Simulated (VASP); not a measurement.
**YLu2F: single point with PBE**

YLu2F:

```
Y Lu F
1.0
     2.69930    1.55844    3.20066
    -2.69930    1.55844    3.20066
     0.00000   -3.11689    3.20066
Y Lu F
1 2 1
Direct
  0.00000 0.00000 0.00000
  0.67505 0.67505 0.67505
  0.32495 0.32495 0.32495
  0.50000 0.50000 0.50000
```

The cell was generated, and may not be a known phase.

```
Program             : VASP 6.6.1
Task                : single point
Functional          : PBE
Potentials or basis : VASP PAW PBE potentials, release 64 (Y_sv, Lu, F)
Cutoff              : 520 eV
k mesh              : 6 × 6 × 6
Occupations         : gaussian, width 0.1 eV
Spin                : no spin polarisation
```

```yaml
Pressure: 51.7 GPa
Largest_force: 14.476 eV/Å
Band_gap_on_the_k_mesh: zero (bands 34 and 35 overlap by 0.75 eV)
```

Forces in eV/Å, atoms in the order of the input:
```
Y     0.000   0.000   0.000
Lu    0.000   0.000  14.476
Lu    0.000   0.000 -14.476
F     0.000   0.000   0.000
```

Stress tensor (GPa, compression positive):
```
 21.42   0.00   0.00
  0.00  21.42   0.00
  0.00   0.00 112.24
```

Levels at points of the mesh, in eV from the Fermi level:
```tsv
k point	band 30	band 31	band 32	band 33	band 34	band 35	band 36	band 37	band 38	band 39
(0.00, 0.00, 0.00)	-4.69	-4.58	-0.71	-0.71	0.14	1.30	1.30	1.48	1.48	2.24
(0.50, 0.00, 0.00)	-4.61	-2.54	-2.41	-1.09	-0.81	0.37	0.44	1.14	1.65	2.86
(0.50, 0.50, 0.00)	-4.55	-2.47	-1.92	-1.57	0.05	0.76	0.86	1.30	1.63	1.68
(0.50, 0.50, 0.50)	-4.57	-3.20	-0.53	-0.04	-0.04	0.30	0.30	1.95	2.21	2.21
```

It took 3.1 min on 1 thread of Intel(R) Xeon(R) Processor (Emerald Rapids), with other jobs on the host, peak memory 0.28 GiB.

Caveat: the stress differs along the axes, from 21 to 112 GPa; spin-orbit coupling is left out, which moves the levels of the heavy elements; forces of over 1 eV/Å act on the atoms, so gaps and moduli don't describe the material at rest.
